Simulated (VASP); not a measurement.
Wanted: the native input for a VASP 6.6.1 run.

```yaml
Task: single point
Functional: PBE
Potentials_or_basis: VASP PAW PBE potentials, release 64 (W_sv, O_h)
Cutoff: 1000 eV
k_mesh: 10 × 10 × 1
Occupations: gaussian, width 0.1 eV
Spin: no spin polarisation
Dipole_correction: yes
Further_INCAR_settings: ALGO = Normal; EDIFF = 1e-06; NBANDS = 32; NELMDL = -8
```

The structure of W3O lies in POSCAR:

```
W3O
1.0
    2.7571643597      0.0000000000      0.0000000000
   -0.9190547866      2.5994794874      0.0000000000
    0.0000000000      0.0000000000     19.8562161029
W O
3 1
Direct
    0.5000000000      0.5000000000      0.2014482507
    0.0000000000      0.0000000000      0.3111437107
    0.5000000000      0.5000000000      0.4208362792
    0.6666666667      1.3333333333      0.5011743143
```

The input as run:

INCAR

```
PREC = Accurate ; ENCUT = 1000
EDIFF = 1E-6 ; ISMEAR = 0
SIGMA = 0.1 ; LREAL = F
LASPH = T ; NELM = 120
ALGO = Normal ; ISIF = 2
LWAVE = F ; LCHARG = T
LDIPOL = T ; IDIPOL = 3
DIPOL = 0.5 0.5 0.359 ; GGA = PE
LELF = T ; LVHAR = T
LVACPOTAV = T ; NBANDS = 32
GGA_COMPAT = F ; NELMDL = -8
```

KPOINTS

```
Automatic mesh
0
Gamma
  10 10 1
```

Potentials or basis: VASP PAW PBE potentials, release 64 (W_sv, O_h).

Command:

```sh
$ cat potpaw_PBE.64/W_sv/POTCAR potpaw_PBE.64/O_h/POTCAR > POTCAR
$ mpirun -np 1 vasp_std > vasp.out
```

Results of the run:

```yaml
Largest_force: 1.347 eV/Å
Band_gap_on_the_k_mesh: zero (bands 24 and 25 overlap by 1.46 eV)
```

Caveat: spin-orbit coupling is left out, which moves the levels of the heavy elements.

It took 9.3 min on 1 thread of Intel(R) Xeon(R) Platinum 8375C CPU @ 2.90GHz (Ice Lake), on a shared host, peak memory 0.6 GiB.
